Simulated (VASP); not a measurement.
Here is a VASP 6.6.1 calculation.

File INCAR:

```
SYSTEM = PtSe2
PREC     = Accurate       ! precision mode
ENCUT    = 520            ! plane-wave cutoff, eV
EDIFF    = 1E-7           ! SCF threshold, eV
ISMEAR   = -1             ! smearing method
SIGMA    = 0.02           ! smearing width, eV
LREAL    = .FALSE.        ! projectors in reciprocal space
LASPH    = .TRUE.         ! aspherical terms in the spheres
NELM     = 80             ! most SCF steps
ALGO     = Normal         ! electronic algorithm
ISIF     = 2              ! what is computed and relaxed
LWAVE    = .FALSE.        ! write WAVECAR
LCHARG   = .TRUE.         ! write CHGCAR
GGA      = CA             ! functional
LELF     = .TRUE.         ! ELF
LVHAR    = .TRUE.       
NBANDS   = 18             ! bands
```

The input KPOINTS:

```
regular mesh
0
G
  12 12 6
  0 0 0
```

POSCAR

```
PtSe2
1.0
    3.7286604218      0.0000000000      0.0000000000
   -1.8643302109      3.2291146474      0.0000000000
    0.0000000000      0.0000000000      5.2770285205
Pt Se
1 2
Direct
    0.0000000000      0.0000000000      0.0000000000
    0.3333333333      0.6666666667      0.2462224555
    0.6666666667      0.3333333333      0.7537775445
```

Potentials or basis: VASP PAW LDA potentials, release 64 (Pt, Se).

Run with:

```bash
$ cat potpaw_LDA.64/Pt/POTCAR potpaw_LDA.64/Se/POTCAR > POTCAR
$ mpirun -np 1 vasp_std > vasp.out
```

**Question.** Estimate the pressure.

**Answer.** -3.2 GPa.

**Question.** What does it give for the band gap on the k mesh?

**Answer.** Zero (bands 11 and 12 overlap by 0.22 eV).

**Question.** What does it give for the largest force?

**Answer.** 0.204 eV/Å.

Forces on the atoms (eV/Å):
```
Pt   0.000  0.000  0.000
Se   0.000  0.000 -0.204
Se   0.000  0.000  0.204
```

Caveat: the cell stands under tension; spin-orbit coupling is left out, which moves the levels of the heavy elements.

Timing: the LDA single point behind this (3 atoms in its input) took 52 s (wall time) on one MPI rank of AMD EPYC 9R45 (Zen 5). The host was shared, so the time is rough.
